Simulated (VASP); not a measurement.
A run of VASP 6.6.1 is set up as follows.

POSCAR

```
PbSe
1.0
    3.7843220000      0.0000000000      0.0000000000
    0.0000000000      3.7843220000      0.0000000000
    0.0000000000      0.0000000000      3.7843220000
Pb Se
1 1
Direct
    0.0000000000      0.0000000000      0.0000000000
    0.5000000000      0.5000000000      0.5000000000
```

The input INCAR.step1:

```
PREC = Accurate
ENCUT = 520
EDIFF = 1E-5
ISMEAR = -1
SIGMA = 0.05
LREAL = F
LASPH = T
NELM = 80
ALGO = Normal
ISIF = 2
LWAVE = T
LCHARG = F
GGA = PE
NBANDS = 17
```

INCAR.step2

```
PREC = Accurate
ENCUT = 520
EDIFF = 1E-6
ISMEAR = -1
SIGMA = 0.05
LREAL = F
LASPH = T
NELM = 80
ALGO = Normal
ISIF = 2
LWAVE = F
LCHARG = F
GGA = PE
LHFCALC = T
AEXX = 0.1
HFSCREEN = 0.2
PRECFOCK = Normal
ISTART = 1
NBANDS = 17
```

KPOINTS

```
regular mesh
0
Gamma
  4 4 4
```

Potentials or basis: VASP PAW PBE potentials, release 64 (Pb_d, Se).

Launch:

```console
$ cat potpaw_PBE.64/Pb_d/POTCAR potpaw_PBE.64/Se/POTCAR > POTCAR
$ cp INCAR.step1 INCAR
$ mpirun -np 1 vasp_std > vasp.out
$ cp INCAR.step2 INCAR
$ mpirun -np 1 vasp_std > vasp.out
```

Q: Estimate the band gap on the k mesh.

A: Zero (bands 10 and 11 overlap by 0.50 eV).

Q: Estimate the pressure.

A: -0.2 GPa.

Caveat: the k points lie up to 0.42 Å⁻¹ apart; the PAW data sets were made with another functional, which shifts forces and pressure a little; spin-orbit coupling is left out, which moves the levels of the heavy elements.

Time and hardware: the VASP run behind this (2 atoms in its input) needed 6.7 min on one MPI rank of Intel Xeon Platinum 8488C (Sapphire Rapids). The host was shared with other jobs.
